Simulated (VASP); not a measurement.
# WS2 in VASP: notebook

The runs below take WS2 through single point, with PBEsol.

Everything below comes from runs of VASP 6.6.1. Logs are shortened: lines on timing, memory, paths and dates and some standing lists are left out, and cuts for length are marked.

### 1 The cell of the first run

The cell holds a slab with vacuum, 3 atoms: a = 3.146 Å, b = 3.146 Å, c = 17.716 Å, α = 90.00°, β = 90.00°, γ = 120.00°.

### 2 Single point, PBEsol (strain along c alone, the other axes held: +4.5 %, then relaxed in part)

Input file INCAR:

```
SYSTEM = WS2
PREC = Accurate
ENCUT = 520
EDIFF = 1E-7
ISMEAR = 0
SIGMA = 0.02
LREAL = .False.
LASPH = .True.
NELM = 80
ALGO = Normal
ISIF = 2
LWAVE = .False.
LCHARG = .False.
GGA = PS
NBANDS = 20
```

Input file KPOINTS:

```
regular mesh
0
Gamma
  12 12 2
  0 0 0
```

Input file POSCAR:

```
WS2
1.0
    3.1457762274      0.0000000000      0.0000000000
   -1.5728881137      2.7243221276      0.0000000000
    0.0000000000      0.0000000000     17.7163250095
W S
1 2
Direct
    0.3333333333      0.6666666667      0.0000000000
    0.6666666667      0.3333333333      0.9115669597
    0.6666666667      0.3333333333      0.0884330403
```

Potentials or basis: VASP PAW PBE potentials, release 64 (W_sv, S).

The run is started by

```bash
$ cat potpaw_PBE.64/W_sv/POTCAR potpaw_PBE.64/S/POTCAR > POTCAR
$ mpirun -np 1 vasp_std > vasp.out
```

OUTCAR:

```text
SYSTEM = WS2
   PREC = Accurate
   ENCUT = 520
   EDIFF = 1E-7
   ISMEAR = 0
   LREAL = .False.
   LASPH = .True.
   NELM = 80
   ISIF = 2
   GGA = PS

 ion  position               nearest neighbor table
   1  0.333  0.667  0.000-   2 2.40   3 2.40   2 2.40   3 2.40   2 2.40   3 2.40
   2  0.667  0.333  0.912-   1 2.40   1 2.40   1 2.40
   3  0.667  0.333  0.088-   1 2.40   1 2.40   1 2.40

  LATTYP: Found a hexagonal cell.
 ALAT       =     3.1457762274
 C/A-ratio  =     5.6317817063

  Lattice vectors:

 A1 = (   3.1457762274,   0.0000000000,   0.0000000000)
 A2 = (  -1.5728881137,   2.7243221276,   0.0000000000)
 A3 = (   0.0000000000,   0.0000000000,  17.7163250095)

Analysis of symmetry for initial positions (statically):
=====================================================================
 Subroutine PRICEL returns:
 Original cell was already a primitive cell.

 Routine SETGRP: Setting up the symmetry group for a
 hexagonal supercell.

 Subroutine GETGRP returns: Found 12 space group operations
 (whereof 12 operations were pure point group operations)
 out of a pool of 24 trial point group operations.

The static configuration has the point symmetry D_3h.

Analysis of symmetry for dynamics (positions and initial velocities):
=====================================================================
 Subroutine PRICEL returns:
 Original cell was already a primitive cell.

 Routine SETGRP: Setting up the symmetry group for a
 hexagonal supercell.

 Subroutine GETGRP returns: Found 12 space group operations
 (whereof 12 operations were pure point group operations)
 out of a pool of 24 trial point group operations.

The dynamic configuration has the point symmetry D_3h.

 Subroutine INISYM returns: Found 12 space group operations
 (whereof 12 operations are pure point group operations),
 and found     1 'primitive' translations

----------------------------------------------------------------------------------------

                                     Primitive cell

  volume of cell :     151.8308

  direct lattice vectors                    reciprocal lattice vectors
     3.145776227  0.000000000  0.000000000     0.317886565  0.183531894  0.000000000
    -1.572888114  2.724322128  0.000000000     0.000000000  0.367063788  0.000000000
     0.000000000  0.000000000 17.716325010     0.000000000  0.000000000  0.056445115

  length of vectors
     3.145776227  3.145776227 17.716325010     0.367063788  0.367063788  0.056445115

  position of ions in fractional coordinates (direct lattice)
     0.333333333  0.666666667  0.000000000
     0.666666667  0.333333333  0.911566960
     0.666666667  0.333333333  0.088433040

  ion indices of the primitive-cell ions
   primitive index   ion index
                 1           1
                 2           2
                 3           3

----------------------------------------------------------------------------------------

 KPOINTS: regular mesh

Automatic generation of k-mesh.
 Grid dimensions read from file:
 generate k-points for:   12   12    2

 Generating k-lattice:

  Cartesian coordinates                     Fractional coordinates (reciprocal lattice)
     0.026490547  0.015294325  0.000000000     0.083333333  0.000000000  0.000000000
     0.000000000  0.030588649  0.000000000     0.000000000  0.083333333  0.000000000
     0.000000000  0.000000000  0.028222557     0.000000000  0.000000000  0.500000000

  Length of vectors
     0.030588649  0.030588649  0.028222557

  Shift w.r.t. Gamma in fractional coordinates (k-lattice)
     0.000000000  0.000000000  0.000000000

 Subroutine IBZKPT returns following result:
 ===========================================

 Found     38 irreducible k-points:

 Following reciprocal coordinates:
            Coordinates               Weight
  0.000000  0.000000  0.000000      1.000000
  0.083333  0.000000  0.000000      6.000000
  0.166667  0.000000  0.000000      6.000000
  0.250000  0.000000  0.000000      6.000000
  0.333333  0.000000  0.000000      6.000000
  0.416667  0.000000  0.000000      6.000000
[... 16 lines left out ...]
  0.250000  0.000000  0.500000      6.000000
  0.333333  0.000000  0.500000      6.000000
 [... further k-points ...]
   k-points           NKPTS =     38   k-points in BZ     NKDIM =     38   number of bands    NBANDS=     20
   number of dos      NEDOS =    301   number of ions     NIONS =      3
   total plane-waves  NPLWV =  80640
   dimension x,y,z NGX =    24 NGY =   24 NGZ =  140
   dimension x,y,z NGXF=    48 NGYF=   48 NGZF=  280
   ions per type =               1   2
   NGX,Y,Z   is equivalent  to a cutoff of  12.68, 12.68, 13.14 a.u.
   NGXF,Y,Z  is equivalent  to a cutoff of  25.37, 25.37, 26.27 a.u.
 SYSTEM =  WS2
   PREC   = accura    normal or accurate (medium, high low for compatibility)
   ISTART =      0    job   : 0-new  1-cont  2-samecut
   ICHARG =      2    charge: 1-file 2-atom 10-const
   ISPIN  =      1    spin polarized calculation?
   LNONCOLLINEAR =      F non collinear calculations
   LSORBIT =      F    spin-orbit coupling
   LASPH  =      T    aspherical Exc in radial PAW
   ENCUT  =  520.0 eV  38.22 Ry    6.18 a.u.   5.85  5.85 32.94*2*pi/ulx,y,z
   NELM   =     80;   NELMIN=  2; NELMDL= -5     # of ELM steps
   EDIFF  = 0.1E-06   stopping-criterion for ELM
   LREAL  =      F    real-space projection
   EDIFFG = 0.1E-05   stopping-criterion for IOM
   NSW    =      0    number of steps for IOM
   IBRION =     -1    ionic relax: 0-MD 1-quasi-New 2-CG
   NFREE  =      0    steps in history (QN), initial steepest desc. (CG)
   ISIF   =      2    stress and relaxation
   ISYM   =      2    0-nonsym 1-usesym 2-fastsym
   POTIM  = 0.5000    time-step for ionic-motion
   TEBEG  =    0.0;   TEEND  =   0.0 temperature during run
   PSTRESS=    0.0 pullay stress
   NELECT =      26.0000    total number of electrons
   NUPDOWN=      -1.0000    fix difference up-down
   EMIN   =  10.00;   EMAX   =-10.00  energy-range for DOS
   EFERMI =   0.00;   METHOD = LEGACY
   ISMEAR =     0;   SIGMA  =   0.02  broadening in eV -4-tet -1-fermi 0-gaus
   EFERMI_NEDOS =   21; number of points for ismear=-14 and -15
   IALGO  =     38    algorithm
   IMIX   =      4    mixing-type and parameters
     AMIX     =   0.40;   BMIX     =  1.00
     AMIX_MAG =   1.60;   BMIX_MAG =  1.00
  volume/ion in A,a.u.               =      50.61       341.53
  Fermi-wavevector in a.u.,A,eV,Ry     =   0.909102  1.717954 11.244760  0.826467
  Thomas-Fermi vector in A             =   2.033107
   LORBIT       =      0    0 simple, 1 ext, 2 COOP (PROOUT), +10 PAW based schemes
   GGA     = PS    functional components
   LHFCALC =     F    Hartree Fock is set to
   AEXX    =    0.0000 exact exchange contribution
   IVDW    =     0    specifies the selected vdW correction
   LEPSILON=     F    determine dielectric tensor
   LRPA    =     F    only Hartree local field effects (RPA)
 non-spin polarized calculation
 Gauss-broadening in eV      SIGMA  =   0.02
  energy-cutoff  :      520.00
  volume of cell :      151.83
 maximum number of plane-waves:      4116
 NGX is ok and might be reduce to    24

 number of electron      25.9999994 magnetization

 Free energy of the ion-electron system (eV)
  ---------------------------------------------------
  ext. energy  EPLUGINS =         0.00000000
  ---------------------------------------------------
  free energy    TOTEN  =       -25.24893150 eV

  energy without entropy =      -25.24893150  energy(sigma->0) =      -25.24893150

 E-fermi :  -1.1642     XC(G=0):  -4.4044

 val. band max:       -1.3431443216   @ k =   0.3333   0.3333   0.0000
 cond. band min:       0.5972885819   @ k =   0.3333   0.3333   0.0000
 fundamental gap:      1.9404329035
 Fermi energy:        -1.1642155081

 k-point     1 :       0.0000    0.0000    0.0000
  band No.  band energies     occupation
      1     -75.2482      2.00000
      2     -39.5267      2.00000
      3     -39.3322      2.00000
      4     -39.3322      2.00000
      5     -16.2349      2.00000
      6     -14.5409      2.00000
[... 12 lines left out ...]
     19       4.1740      0.00000
     20       4.3122      0.00000

 k-point     2 :       0.0833    0.0000    0.0000
  band No.  band energies     occupation
      1     -75.2469      2.00000
      2     -39.5220      2.00000
      3     -39.3583      2.00000
      4     -39.3382      2.00000
      5     -16.1137      2.00000
      6     -14.4963      2.00000
[... 12 lines left out ...]
     19       4.3148      0.00000
     20       4.7224      0.00000

 k-point     3 :       0.1667    0.0000    0.0000
  band No.  band energies     occupation
      1     -75.2432      2.00000
      2     -39.5090      2.00000
      3     -39.4292      2.00000
      4     -39.3547      2.00000
      5     -15.7683      2.00000
      6     -14.3694      2.00000
[... 12 lines left out ...]
     19       4.7208      0.00000
     20       5.5209      0.00000

 k-point     4 :       0.2500    0.0000    0.0000
  band No.  band energies     occupation
      1     -75.2382      2.00000
      2     -39.5247      2.00000
      3     -39.4913      2.00000
      4     -39.3771      2.00000
      5     -15.2536      2.00000
      6     -14.1825      2.00000
[... 12 lines left out ...]
     19       5.3360      0.00000
     20       6.0334      0.00000

 k-point     5 :       0.3333    0.0000    0.0000
  band No.  band energies     occupation
      1     -75.2332      2.00000
      2     -39.6187      2.00000
      3     -39.4735      2.00000
      4     -39.3994      2.00000
      5     -14.6677      2.00000
      6     -13.9761      2.00000
[... 12 lines left out ...]
     19       5.9452      0.00000
     20       6.0624      0.00000
[... 353 lines left out ...]
      6     -14.4963      2.00000
[... 12 lines left out ...]
     19       4.1332      0.00000
     20       4.8730      0.00000

 k-point    22 :       0.1667    0.0000    0.5000
  band No.  band energies     occupation
      1     -75.2432      2.00000
      2     -39.5090      2.00000
      3     -39.4292      2.00000
      4     -39.3547      2.00000
      5     -15.7683      2.00000
      6     -14.3694      2.00000
[... 12 lines left out ...]
     19       4.6154      0.00000
     20       5.7750      0.00000

 k-point    23 :       0.2500    0.0000    0.5000
  band No.  band energies     occupation
      1     -75.2382      2.00000
      2     -39.5247      2.00000
      3     -39.4913      2.00000
      4     -39.3771      2.00000
      5     -15.2535      2.00000
      6     -14.1825      2.00000
[... 12 lines left out ...]
     19       5.1933      0.00000
     20       6.3581      0.00000

 k-point    24 :       0.3333    0.0000    0.5000
  band No.  band energies     occupation
      1     -75.2332      2.00000
      2     -39.6187      2.00000
      3     -39.4735      2.00000
      4     -39.3994      2.00000
      5     -14.6677      2.00000
      6     -13.9761      2.00000
[... 12 lines left out ...]
     19       5.8953      0.00000
     20       6.1261      0.00000

 [... further k-points ...]

------------------------ aborting loop because EDIFF is reached ----------------------------------------

  FORCE on cell =-STRESS in cart. coord.  units (eV):
  Direction    XX          YY          ZZ          XY          YZ          ZX
  --------------------------------------------------------------------------------------
  -------------------------------------------------------------------------------------
  Total        0.0398087      0.0398087      0.0483512     -0.0000000     -0.0000000      0.0000000
  in kB        0.4200767      0.4200767      0.5102207     -0.0000000     -0.0000000      0.0000000
  external PRESSURE =       0.4501247 kB  Pullay stress =       0.0000000 kB

 VOLUME and BASIS-vectors are now :
 -----------------------------------------------------------------------------
  energy-cutoff  :      520.00
  volume of cell :      151.83
      direct lattice vectors                 reciprocal lattice vectors
     3.145776227  0.000000000  0.000000000     0.317886565  0.183531894  0.000000000
    -1.572888114  2.724322128  0.000000000     0.000000000  0.367063788  0.000000000
     0.000000000  0.000000000 17.716325010     0.000000000  0.000000000  0.056445115

 POSITION                                       TOTAL-FORCE (eV/Angst)
 -----------------------------------------------------------------------------------
     -0.00000      1.81621      0.00000         0.000000      0.000000     -0.000000
      1.57289      0.90811     16.14962        -0.000000     -0.000000     -0.024246
      1.57289      0.90811      1.56671        -0.000000      0.000000      0.024246
 -----------------------------------------------------------------------------------
    total drift:                                0.000000     -0.000000      0.000000

  FREE ENERGIE OF THE ION-ELECTRON SYSTEM (eV)
  ---------------------------------------------------
  free  energy   TOTEN  =       -25.2489315028 eV

  energy  without entropy=      -25.2489315028  energy(sigma->0) =      -25.24893150
```

It took 3.9 min on 1 thread of AMD EPYC 7R43 (Zen 3), shared host; peak memory 0.27 GiB.

Results:

| Property | Result |
| --- | --- |
| Free energy | -25.2489 eV |
| Largest force | 0.024 eV/Å |
| Band gap on the k mesh | 1.94 eV |

Forces in eV/Å, atoms in the order of the input:
```
W    0.000  0.000  0.000
S    0.000  0.000 -0.024
S    0.000  0.000  0.024
```

Levels at points of the mesh, in eV from the valence-band top:
| k point | band 11 | band 12 | band 13 | band 14 | band 15 | band 16 |
| --- | --- | --- | --- | --- | --- | --- |
| (0.00, 0.00, 0.00) | -1.57 | -1.57 | -0.13 | 2.99 | 2.99 | 3.17 |
| (0.50, 0.00, 0.00) | -2.19 | -1.19 | -0.96 | 3.01 | 3.43 | 4.09 |
| (0.00, 0.00, 0.50) | -1.57 | -1.57 | -0.13 | 2.99 | 2.99 | 3.17 |
| (0.50, 0.00, 0.50) | -2.19 | -1.19 | -0.96 | 3.01 | 3.43 | 4.09 |

Caveat: the cell differs from its parent crystal (strain along c alone, the other axes held: +4.5 %, then relaxed in part); there is no dipole correction, which matters where the two faces differ; the PAW data sets were made with another functional, which shifts forces and pressure a little; spin-orbit coupling is left out, which moves the levels of the heavy elements.

### 3 Single point, PBEsol

Input file INCAR:

```
PREC = Accurate ; ENCUT = 520
EDIFF = 1E-7 ; ISMEAR = 0
SIGMA = 0.02 ; LREAL = F
LASPH = T ; NELM = 60
ALGO = Normal ; ISIF = 2
LWAVE = F ; LCHARG = F
GGA = PS ; NBANDS = 20
```

Input file KPOINTS:

```
regular mesh
0
Gamma
  12 12 2
```

POSCAR is that of step 2.

Potentials or basis: VASP PAW PBE potentials, release 64 (W_sv, S).

The run is started by

```bash
$ cat potpaw_PBE.64/W_sv/POTCAR potpaw_PBE.64/S/POTCAR > POTCAR
$ mpirun -np 1 vasp_std > vasp.out
```

OUTCAR:

```text
PREC = Accurate
   ENCUT = 520
   EDIFF = 1E-7
   ISMEAR = 0
   LREAL = F
   LASPH = T
   NELM = 60
   ISIF = 2
   GGA = PS

 ion  position               nearest neighbor table
   1  0.333  0.667  0.000-   2 2.40   3 2.40   2 2.40   3 2.40   2 2.40   3 2.40
   2  0.667  0.333  0.912-   1 2.40   1 2.40   1 2.40
   3  0.667  0.333  0.088-   1 2.40   1 2.40   1 2.40

  LATTYP: Found a hexagonal cell.
 ALAT       =     3.1457762274
 C/A-ratio  =     5.6317817063

  Lattice vectors:

 A1 = (   3.1457762274,   0.0000000000,   0.0000000000)
 A2 = (  -1.5728881137,   2.7243221276,   0.0000000000)
 A3 = (   0.0000000000,   0.0000000000,  17.7163250095)

Analysis of symmetry for initial positions (statically):
=====================================================================
 Subroutine PRICEL returns:
 Original cell was already a primitive cell.

 Routine SETGRP: Setting up the symmetry group for a
 hexagonal supercell.

 Subroutine GETGRP returns: Found 12 space group operations
[... 159 lines left out ...]

 Free energy of the ion-electron system (eV)
  ---------------------------------------------------
  ext. energy  EPLUGINS =         0.00000000
  ---------------------------------------------------
  free energy    TOTEN  =       -25.24893150 eV

  energy without entropy =      -25.24893150  energy(sigma->0) =      -25.24893150

 E-fermi :  -1.1642     XC(G=0):  -4.4044

 val. band max:       -1.3431443216   @ k =   0.3333   0.3333   0.0000
 cond. band min:       0.5972885819   @ k =   0.3333   0.3333   0.0000
 fundamental gap:      1.9404329035
 Fermi energy:        -1.1642155081

 k-point     1 :       0.0000    0.0000    0.0000
  band No.  band energies     occupation
      1     -75.2482      2.00000
      2     -39.5267      2.00000
      3     -39.3322      2.00000
      4     -39.3322      2.00000
      5     -16.2349      2.00000
      6     -14.5409      2.00000
[... 541 lines left out ...]
     19       5.8953      0.00000
     20       6.1261      0.00000

 [... further k-points ...]
[... 5 lines left out ...]
  --------------------------------------------------------------------------------------
  -------------------------------------------------------------------------------------
  Total        0.0398087      0.0398087      0.0483512     -0.0000000     -0.0000000      0.0000000
  in kB        0.4200767      0.4200767      0.5102207     -0.0000000     -0.0000000      0.0000000
  external PRESSURE =       0.4501247 kB  Pullay stress =       0.0000000 kB

 VOLUME and BASIS-vectors are now :
 -----------------------------------------------------------------------------
  energy-cutoff  :      520.00
  volume of cell :      151.83
      direct lattice vectors                 reciprocal lattice vectors
     3.145776227  0.000000000  0.000000000     0.317886565  0.183531894  0.000000000
    -1.572888114  2.724322128  0.000000000     0.000000000  0.367063788  0.000000000
     0.000000000  0.000000000 17.716325010     0.000000000  0.000000000  0.056445115

 POSITION                                       TOTAL-FORCE (eV/Angst)
 -----------------------------------------------------------------------------------
     -0.00000      1.81621      0.00000         0.000000      0.000000     -0.000000
      1.57289      0.90811     16.14962        -0.000000     -0.000000     -0.024246
      1.57289      0.90811      1.56671        -0.000000      0.000000      0.024246
 -----------------------------------------------------------------------------------
    total drift:                                0.000000     -0.000000      0.000000

  FREE ENERGIE OF THE ION-ELECTRON SYSTEM (eV)
  ---------------------------------------------------
  free  energy   TOTEN  =       -25.2489315028 eV

  energy  without entropy=      -25.2489315028  energy(sigma->0) =      -25.24893150
```

OSZICAR:

```text
N       E                     dE             d eps       ncg     rms          rms(c)
DAV:   1     0.175809423911E+03    0.17581E+03   -0.13808E+04  1824   0.107E+03
DAV:   2    -0.127031579044E+02   -0.18851E+03   -0.18314E+03  1988   0.253E+02
DAV:   3    -0.262949391670E+02   -0.13592E+02   -0.13498E+02  2016   0.666E+01
[... 15 lines left out ...]
DAV:  19    -0.252489244806E+02   -0.14544E-04   -0.90111E-07  1844   0.304E-03    0.353E-03
DAV:  20    -0.252489289540E+02   -0.44734E-05   -0.18070E-07  1692   0.150E-03    0.192E-03
DAV:  21    -0.252489309211E+02   -0.19671E-05   -0.10522E-07  1624   0.109E-03    0.621E-04
DAV:  22    -0.252489314536E+02   -0.53254E-06   -0.21093E-08  1484   0.447E-04    0.555E-04
DAV:  23    -0.252489315028E+02   -0.49120E-07   -0.74514E-10  1160   0.145E-04
   1 F= -.25248932E+02 E0= -.25248932E+02  d E =-.271441E-38
```

It took 3.3 min on 1 thread of AMD EPYC 7R43 (Zen 3), shared host; peak memory 0.27 GiB.

Results:

```yaml
Free_energy: -25.2489 eV
Largest_force: 0.024 eV/Å
Band_gap_on_the_k_mesh: 1.94 eV
```

Forces in eV/Å, atoms in the order of the input:
```
W    0.000  0.000  0.000
S    0.000  0.000 -0.024
S    0.000  0.000  0.024
```

Caveat: there is no dipole correction, which matters where the two faces differ; the PAW data sets were made with another functional, which shifts forces and pressure a little; spin-orbit coupling is left out, which moves the levels of the heavy elements.
